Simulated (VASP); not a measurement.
# FeO (R-3m) in VASP: notebook

FeO is run at these levels: PBEsol, BLYP+D4, PBE; tasks: single point.

Program: VASP 6.6.1. These are calculated values, not measurements. Logs are shortened: lines on timing, memory, paths and dates and some standing lists are left out, and cuts for length are marked.

## (1) The cell of the first run

The structure is trigonal, space group R-3m (No. 166). Conventional cell: a = 3.078 Å, b = 3.078 Å, c = 7.658 Å, α = 90.00°, β = 90.00°, γ = 120.00°. Within 2.9 Å of Fe (site symmetry -3m) lie 6 O at 2.19 Å. O (site symmetry -3m) has 6 Fe at 2.19 Å within 2.9 Å.

## (2) Single point, PBEsol, collinear spin, ferromagnetic start

INCAR

```
SYSTEM = FeO
  PREC = Accurate
  ENCUT = 700
  EDIFF = 1E-6
  ISMEAR = -1
  SIGMA = 0.05
  LREAL = .False.
  LASPH = .True.
  NELM = 200
  ALGO = Normal
  ISIF = 2
  LWAVE = .False.
  LCHARG = .False.
  ISPIN = 2
  MAGMOM = 3 0
  LORBIT = 11
  LMAXMIX = 4
  GGA = PS
  NBANDS = 22
  GGA_COMPAT = .False.
```

KPOINTS

```
Automatic mesh
0
Gamma
  11 11 11
  0 0 0
```

POSCAR

```
FeO
1.0
    1.5388076799      0.8884310282      2.5527334195
   -1.5388076799      0.8884310282      2.5527334195
    0.0000000000     -1.7768620564      2.5527334195
Fe O
1 1
Direct
    0.0000000000      0.0000000000      0.0000000000
    0.5000000000      0.5000000000      0.5000000000
```

Potentials or basis: VASP PAW PBE potentials, release 64 (Fe_sv, O).

The run is started by

```sh
$ cat potpaw_PBE.64/Fe_sv/POTCAR potpaw_PBE.64/O/POTCAR > POTCAR
$ mpirun -np 1 vasp_std > vasp.out
```

OUTCAR:

```text
SYSTEM = FeO
   PREC = Accurate
   ENCUT = 700
   EDIFF = 1E-6
   ISMEAR = -1
   LREAL = .False.
   LASPH = .True.
   NELM = 200
   ISIF = 2
   ISPIN = 2
   LORBIT = 11
   GGA = PS

 ion  position               nearest neighbor table
   1  0.000  0.000  0.000-   2 2.19   2 2.19   2 2.19   2 2.19   2 2.19   2 2.19
   2  0.500  0.500  0.500-   1 2.19   1 2.19   1 2.19   1 2.19   1 2.19   1 2.19

  LATTYP: Found a trigonal (rhomboedric) cell.
 ALAT       =     3.1102550826
 COS(alpha) =     0.5104391626

  Lattice vectors:

 A1 = (   1.5388076799,   0.8884310282,   2.5527334195)
 A2 = (  -1.5388076799,   0.8884310282,   2.5527334195)
 A3 = (   0.0000000000,  -1.7768620564,   2.5527334195)

Analysis of symmetry for initial positions (statically):
=====================================================================
 Subroutine PRICEL returns:
 Original cell was already a primitive cell.

 Routine SETGRP: Setting up the symmetry group for a
 trigonal (rhombohedral) supercell.

 Subroutine GETGRP returns: Found 12 space group operations
 (whereof 12 operations were pure point group operations)
 out of a pool of 12 trial point group operations.

The static configuration has the point symmetry D_3d.

Analysis of symmetry for dynamics (positions and initial velocities):
=====================================================================
 Subroutine PRICEL returns:
 Original cell was already a primitive cell.

 Routine SETGRP: Setting up the symmetry group for a
 trigonal (rhombohedral) supercell.

 Subroutine GETGRP returns: Found 12 space group operations
 (whereof 12 operations were pure point group operations)
 out of a pool of 12 trial point group operations.

The dynamic configuration has the point symmetry D_3d.

Analysis of structural, dynamic, and magnetic symmetry:
=====================================================================
 Subroutine PRICEL returns:
 Original cell was already a primitive cell.

 Routine SETGRP: Setting up the symmetry group for a
 trigonal (rhombohedral) supercell.

 Subroutine GETGRP returns: Found 12 space group operations
 (whereof 12 operations were pure point group operations)
 out of a pool of 12 trial point group operations.

The overall configuration has the point symmetry D_3d.

 Subroutine INISYM returns: Found 12 space group operations
 (whereof 12 operations are pure point group operations),
 and found     1 'primitive' translations

----------------------------------------------------------------------------------------

                                     Primitive cell

  volume of cell :      20.9394

  direct lattice vectors                    reciprocal lattice vectors
     1.538807680  0.888431028  2.552733419     0.324926894  0.187596630  0.130578983
    -1.538807680  0.888431028  2.552733419    -0.324926894  0.187596630  0.130578983
     0.000000000 -1.776862056  2.552733419     0.000000000 -0.375193260  0.130578983

  length of vectors
     3.110255083  3.110255083  3.110255083     0.397266727  0.397266727  0.397266727

  position of ions in fractional coordinates (direct lattice)
     0.000000000  0.000000000  0.000000000
     0.500000000  0.500000000  0.500000000

  ion indices of the primitive-cell ions
   primitive index   ion index
                 1           1
                 2           2

----------------------------------------------------------------------------------------

 KPOINTS: Automatic mesh

Automatic generation of k-mesh.
 Grid dimensions read from file:
 generate k-points for:   11   11   11

 Generating k-lattice:

  Cartesian coordinates                     Fractional coordinates (reciprocal lattice)
     0.029538809  0.017054239  0.011870817     0.090909091 -0.000000000  0.000000000
    -0.029538809  0.017054239  0.011870817    -0.000000000  0.090909091  0.000000000
     0.000000000 -0.034108478  0.011870817     0.000000000  0.000000000  0.090909091

  Length of vectors
     0.036115157  0.036115157  0.036115157

  Shift w.r.t. Gamma in fractional coordinates (k-lattice)
     0.000000000  0.000000000  0.000000000

 Subroutine IBZKPT returns following result:
 ===========================================

 Found    146 irreducible k-points:

 Following reciprocal coordinates:
            Coordinates               Weight
  0.000000  0.000000  0.000000      1.000000
  0.090909  0.000000 -0.000000      6.000000
  0.181818  0.000000 -0.000000      6.000000
  0.272727  0.000000  0.000000      6.000000
  0.363636  0.000000 -0.000000      6.000000
  0.454545  0.000000  0.000000      6.000000
[... 16 lines left out ...]
 -0.272727  0.181818 -0.000000     12.000000
 -0.181818  0.181818  0.000000      6.000000
 [... further k-points ...]
   k-points           NKPTS =    146   k-points in BZ     NKDIM =    146   number of bands    NBANDS=     22
   number of dos      NEDOS =    301   number of ions     NIONS =      2
   total plane-waves  NPLWV =  21952
   dimension x,y,z NGX =    28 NGY =   28 NGZ =   28
   dimension x,y,z NGXF=    56 NGYF=   56 NGZF=   56
   ions per type =               1   1
   NGX,Y,Z   is equivalent  to a cutoff of  14.97, 14.97, 14.97 a.u.
   NGXF,Y,Z  is equivalent  to a cutoff of  29.93, 29.93, 29.93 a.u.
 SYSTEM =  FeO
   PREC   = accura    normal or accurate (medium, high low for compatibility)
   ISTART =      0    job   : 0-new  1-cont  2-samecut
   ICHARG =      2    charge: 1-file 2-atom 10-const
   ISPIN  =      2    spin polarized calculation?
   LNONCOLLINEAR =      F non collinear calculations
   LSORBIT =      F    spin-orbit coupling
   LASPH  =      T    aspherical Exc in radial PAW
   ENCUT  =  700.0 eV  51.45 Ry    7.17 a.u.   6.71  6.71  6.71*2*pi/ulx,y,z
   NELM   =    200;   NELMIN=  2; NELMDL= -5     # of ELM steps
   EDIFF  = 0.1E-05   stopping-criterion for ELM
   LREAL  =      F    real-space projection
   EDIFFG = 0.1E-04   stopping-criterion for IOM
   NSW    =      0    number of steps for IOM
   IBRION =     -1    ionic relax: 0-MD 1-quasi-New 2-CG
   NFREE  =      0    steps in history (QN), initial steepest desc. (CG)
   ISIF   =      2    stress and relaxation
   ISYM   =      2    0-nonsym 1-usesym 2-fastsym
   POTIM  = 0.5000    time-step for ionic-motion
   TEBEG  =    0.0;   TEEND  =   0.0 temperature during run
   PSTRESS=    0.0 pullay stress
   NELECT =      22.0000    total number of electrons
   NUPDOWN=      -1.0000    fix difference up-down
   EMIN   =  10.00;   EMAX   =-10.00  energy-range for DOS
   EFERMI =   0.00;   METHOD = LEGACY
   ISMEAR =    -1;   SIGMA  =   0.05  broadening in eV -4-tet -1-fermi 0-gaus
   EFERMI_NEDOS =   21; number of points for ismear=-14 and -15
   IALGO  =     38    algorithm
   IMIX   =      4    mixing-type and parameters
     AMIX     =   0.40;   BMIX     =  1.00
     AMIX_MAG =   1.60;   BMIX_MAG =  1.00
  volume/ion in A,a.u.               =      10.47        70.65
  Fermi-wavevector in a.u.,A,eV,Ry     =   1.664284  3.145041 37.685983  2.769842
  Thomas-Fermi vector in A             =   2.750855
   LORBIT       =     11    0 simple, 1 ext, 2 COOP (PROOUT), +10 PAW based schemes
   GGA     = PS    functional components
   LHFCALC =     F    Hartree Fock is set to
   AEXX    =    0.0000 exact exchange contribution
   IVDW    =     0    specifies the selected vdW correction
   LEPSILON=     F    determine dielectric tensor
   LRPA    =     F    only Hartree local field effects (RPA)
 spin polarized calculation
  energy-cutoff  :      700.00
  volume of cell :       20.94
 maximum number of plane-waves:       902
   NGX = 13   NGY = 13   NGZ = 13

 number of electron      21.9999994 magnetization       4.0015207

 Free energy of the ion-electron system (eV)
  ---------------------------------------------------
  ext. energy  EPLUGINS =         0.00000000
  ---------------------------------------------------
  free energy    TOTEN  =       -15.87970492 eV

  energy without entropy =      -15.86745688  energy(sigma->0) =      -15.87358090

 E-fermi :   9.0488     XC(G=0): -12.5218

 val. band max:        9.0469794442   @ k =  -0.4545   0.1818   0.0000
 cond. band min:       9.0505266711   @ k =   0.2727   0.0909   0.0909
 fundamental gap:      0.0035472268
 Fermi energy:         9.0488170754

 spin component 1

 k-point     1 :       0.0000    0.0000    0.0000
  band No.  band energies     occupation
      1     -80.5840      1.00000
      2     -46.7478      1.00000
      3     -46.7337      1.00000
      4     -46.7337      1.00000
      5     -11.3450      1.00000
      6       5.1689      1.00000
[... 14 lines left out ...]
     21      28.7774      0.00000
     22      31.9421      0.00000

 k-point     2 :       0.0909    0.0000   -0.0000
  band No.  band energies     occupation
      1     -80.5837      1.00000
      2     -46.7486      1.00000
      3     -46.7369      1.00000
      4     -46.7342      1.00000
      5     -11.2678      1.00000
      6       4.4142      1.00000
[... 542 lines left out ...]
 k-point    24 :      -0.1818    0.1818    0.0000
  band No.  band energies     occupation
      1     -80.5811      1.00000
      2     -46.7586      1.00000
      3     -46.7535      1.00000
      4     -46.7410      1.00000
      5     -10.6779      1.00000
      6       1.9395      1.00000
[... 14 lines left out ...]
     21      34.6253      0.00000
     22      36.3423      0.00000

 [... further k-points ...]

 spin component 2

 k-point     1 :       0.0000    0.0000    0.0000
  band No.  band energies     occupation
      1     -76.4700      1.00000
      2     -42.7124      1.00000
      3     -42.7124      1.00000
      4     -42.7123      1.00000
      5     -10.8103      1.00000
      6       5.7882      1.00000
[... 14 lines left out ...]
     21      30.2956      0.00000
     22      33.0760      0.00000

 k-point     2 :       0.0909    0.0000   -0.0000
  band No.  band energies     occupation
      1     -76.4695      1.00000
      2     -42.7169      1.00000
      3     -42.7130      1.00000
      4     -42.7129      1.00000
      5     -10.7320      1.00000
      6       5.2391      1.00000
[... 542 lines left out ...]
 k-point    24 :      -0.1818    0.1818    0.0000
  band No.  band energies     occupation
      1     -76.4664      1.00000
      2     -42.7437      1.00000
      3     -42.7250      1.00000
      4     -42.7158      1.00000
      5     -10.1312      1.00000
      6       2.8105      1.00000
[... 14 lines left out ...]
     21      35.4730      0.00000
     22      37.0862      0.00000

 [... further k-points ...]
[... 5 lines left out ...]
  --------------------------------------------------------------------------------------
  -------------------------------------------------------------------------------------
  Total       -2.0882632     -2.0882632     -2.2262888      0.0000000      0.0000000      0.0000000
  in kB     -159.7831730   -159.7831730   -170.3441817      0.0000000      0.0000000      0.0000000
  external PRESSURE =    -163.3035093 kB  Pullay stress =       0.0000000 kB

 VOLUME and BASIS-vectors are now :
 -----------------------------------------------------------------------------
  energy-cutoff  :      700.00
  volume of cell :       20.94
      direct lattice vectors                 reciprocal lattice vectors
     1.538807680  0.888431028  2.552733419     0.324926894  0.187596630  0.130578983
    -1.538807680  0.888431028  2.552733419    -0.324926894  0.187596630  0.130578983
     0.000000000 -1.776862056  2.552733419     0.000000000 -0.375193260  0.130578983

 POSITION                                       TOTAL-FORCE (eV/Angst)
 -----------------------------------------------------------------------------------
      0.00000      0.00000      0.00000        -0.000000      0.000000      0.000000
      0.00000      0.00000      3.82910         0.000000      0.000000     -0.000000
 -----------------------------------------------------------------------------------
    total drift:                                0.000000      0.000000      0.000000

  FREE ENERGIE OF THE ION-ELECTRON SYSTEM (eV)
  ---------------------------------------------------
  free  energy   TOTEN  =       -15.8797049172 eV

  energy  without entropy=      -15.8674568834  energy(sigma->0) =      -15.87358090

 total charge

# of ion       s       p       d       tot
------------------------------------------
    1        2.100   5.993   5.498  13.592
    2        1.547   3.395   0.000   4.942
--------------------------------------------------
tot          3.647   9.388   5.498  18.533

 magnetization (x)

# of ion       s       p       d       tot
------------------------------------------
    1        0.015   0.009   3.446   3.471
    2        0.029   0.261   0.000   0.289
--------------------------------------------------
tot          0.044   0.270   3.446   3.760
```

Wall time 2.9 min (1 thread of Intel Xeon Platinum 8259CL at 2.50GHz (Skylake/Cascade Lake), shared host); peak memory 0.28 GiB.

Results:

- Free energy: -15.8797 eV
- Pressure: -16.3 GPa
- Band gap on the k mesh: zero (filled and empty bands overlap)
- Net moment: 4.00 μB per cell
- Site moments: Fe +3.47; O +0.29 μB
- Valence electrons inside the program's atomic spheres: Fe 13.59; O 4.94

Caveat: the cell stands under tension; the PAW data sets were made with another functional, which shifts forces and pressure a little; a cell with one magnetic atom can't hold antiferromagnetic order, which such compounds often take; semilocal functionals often make such compounds metallic where correlation or magnetic order opens a gap, which also shifts bond lengths. With open d or f shells a metallic result of PBEsol can be an artefact of self-interaction; +U or a hybrid may open a gap.

## (3) Single point, BLYP+D4, collinear spin, ferromagnetic start

This run uses another cell than the first one, of 9.90 Å³/atom.

INCAR

```
SYSTEM = FeO
PREC     = Accurate       ! precision mode
ENCUT    = 700            ! plane-wave cutoff, eV
EDIFF    = 1E-6           ! SCF threshold, eV
ISMEAR   = -1             ! smearing method
SIGMA    = 0.05           ! smearing width, eV
LREAL    = .FALSE.        ! projectors in reciprocal space
LASPH    = .TRUE.         ! aspherical terms in the spheres
NELM     = 200            ! most SCF steps
ALGO     = Normal         ! electronic algorithm
ISIF     = 2              ! what is computed and relaxed
LWAVE    = .FALSE.        ! write WAVECAR
LCHARG   = .FALSE.        ! write CHGCAR
ISPIN    = 2              ! spin polarisation
MAGMOM   = 3 0            ! initial moments
LORBIT   = 11             ! projections on sites
LMAXMIX  = 4              ! l up to which the mixer works
GGA      = B5             ! functional
ALDAX    = 1.0          
AGGAX    = 1.0          
AGGAC    = 1.0          
ALDAC    = 0.0          
IVDW     = 13             ! dispersion correction
VDW_S6   = 1.0          
VDW_S8   = 2.34076671   
VDW_A1   = 0.44488865   
VDW_A2   = 4.0933009    
NBANDS   = 22             ! bands
GGA_COMPAT= .FALSE.
```

KPOINTS

```
Automatic mesh
0
G
  11 11 11
  0 0 0
```

POSCAR

```
FeO
1.0
    1.5183723770      0.8766327006      2.4802449168
   -1.5183723770      0.8766327006      2.4802449168
    0.0000000000     -1.7532654012      2.4802449168
Fe O
1 1
Direct
    0.0000000000      0.0000000000      0.0000000000
    0.5000000000      0.5000000000      0.5000000000
```

Potentials or basis: VASP PAW PBE potentials, release 64 (Fe_sv, O).

The run is started by

```sh
$ cat potpaw_PBE.64/Fe_sv/POTCAR potpaw_PBE.64/O/POTCAR > POTCAR
$ mpirun -np 1 vasp_std > vasp.out
```

It took 1.8 min on 1 thread of Intel Xeon 6975P-C (Granite Rapids), shared host; peak memory 0.27 GiB.

Results (log left out):

```yaml
Free_energy: -15.2719 eV
Pressure: -1.0 GPa
Band_gap_on_the_k_mesh: zero (filled and empty bands overlap)
Net_moment: 4.00 μB per cell
Site_moments: Fe +3.46; O +0.32 μB
Valence_electrons_inside_the_program's_atomic_spheres: Fe 13.65; O 5.02
Dispersion_energy_per_atom: -0.650 eV
```

Levels at points of the mesh, in eV from the Fermi level:
Spin up:
```tsv
k point	band 11	band 12	band 13	band 14	band 15	band 16
(0.00, 0.00, 0.00)	-3.73	-3.50	-3.50	0.51	16.09	17.48
```
Spin down:
```csv
k point,band 6,band 7,band 8,band 9,band 10,band 11,band 12,band 13
"(0.00, 0.00, 0.00)",-3.26,-3.26,-3.26,-0.75,-0.75,-0.75,0.19,0.19
```

Caveat: the PAW data sets were made with another functional, which shifts forces and pressure a little; a cell with one magnetic atom can't hold antiferromagnetic order, which such compounds often take; semilocal functionals often make such compounds metallic where correlation or magnetic order opens a gap, which also shifts bond lengths. With open d or f shells a metallic result of BLYP can be an artefact of self-interaction; +U or a hybrid may open a gap.

## (4) Single point, PBE, collinear spin, ferromagnetic start

This run uses another cell than the first one, of 10.07 Å³/atom.

INCAR

```
PREC = Accurate ; ENCUT = 700
EDIFF = 1E-6 ; ISMEAR = -1
SIGMA = 0.05 ; LREAL = False
LASPH = True ; NELM = 200
ALGO = Normal ; ISIF = 2
LWAVE = False ; LCHARG = True
ISPIN = 2 ; MAGMOM = -2.68 0
LORBIT = 11 ; LMAXMIX = 4
GGA = PE ; LELF = True
LVHAR = True ; NBANDS = 22
GGA_COMPAT = False
```

KPOINTS

```
Automatic mesh
0
Gamma
  11 11 11
```

POSCAR

```
FeO
1.0
    1.5188209023      0.8768916568      2.5195772846
   -1.5188209023      0.8768916568      2.5195772846
    0.0000000000     -1.7537833136      2.5195772846
Fe O
1 1
Direct
    0.0000000000      0.0000000000      0.0000000000
    0.5000000000      0.5000000000      0.5000000000
```

The run is started by

```sh
$ cat potpaw_PBE.64/Fe_sv/POTCAR potpaw_PBE.64/O/POTCAR > POTCAR
$ mpirun -np 1 vasp_std > vasp.out
```

It took 2.2 min on 1 thread of Intel Xeon Platinum 8488C (Sapphire Rapids), shared host; peak memory 0.28 GiB.

The run converged. Its results:

```
Free energy                                           : -15.0437 eV
Pressure                                              : -2.3 GPa
Band gap on the k mesh                                : zero (filled and empty bands overlap)
Net moment                                            : -4.00 μB per cell
Site moments                                          : Fe -3.48; O -0.29 μB
Valence electrons inside the program's atomic spheres : Fe 13.61; O 4.99
```

Stress tensor (GPa, compression positive):
```
-2.01  0.00  0.00
 0.00 -2.01  0.00
 0.00  0.00 -2.96
```

Levels at points of the mesh, in eV from the Fermi level:
Spin up:
| k point | band 6 | band 7 | band 8 | band 9 | band 10 | band 11 | band 12 | band 13 |
| --- | --- | --- | --- | --- | --- | --- | --- | --- |
| (0.00, 0.00, 0.00) | -3.38 | -3.28 | -3.28 | -0.79 | -0.70 | -0.70 | 0.22 | 0.22 |
Spin down:
| k point | band 11 | band 12 | band 13 | band 14 | band 15 | band 16 |
| --- | --- | --- | --- | --- | --- | --- |
| (0.00, 0.00, 0.00) | -3.82 | -3.67 | -3.67 | -0.02 | 15.22 | 16.64 |

Caveat: a cell with one magnetic atom can't hold antiferromagnetic order, which such compounds often take; semilocal functionals often make such compounds metallic where correlation or magnetic order opens a gap, which also shifts bond lengths.

## (5) Overview

| level | cell | gap on the mesh (eV) | pressure (GPa) | moment (μB) |
| --- | --- | --- | --- | --- |
| PBEsol | a = 3.110 Å, angles 59.3°, 2 atoms | none | -16.3 | 4.00 |
| BLYP+D4 | a = 3.037 Å, angles 60.0°, 2 atoms | none | -1.0 | 4.00 |
| PBE | a = 3.070 Å, angles 59.3°, 2 atoms | none | -2.3 | 4.00 |

Alike in all rows: task single point; potentials or basis VASP PAW PBE potentials, release 64 (Fe_sv, O); spin collinear, ferromagnetic start; k mesh 11 × 11 × 11; cutoff (eV) 700; smearing fermi-dirac 0.05 eV.

Caveats: a cell with one magnetic atom can't hold antiferromagnetic order, which such compounds often take; semilocal functionals often make such compounds metallic where correlation or magnetic order opens a gap, which also shifts bond lengths; the PAW data sets were made with another functional, which shifts forces and pressure a little (at least some runs); the cell stands under tension (at least some runs).

Total energies depend on the potentials used, so only differences within one code and one set of settings carry meaning.

The gap in the log of VASP goes by the Fermi energy; the results here count the filled bands.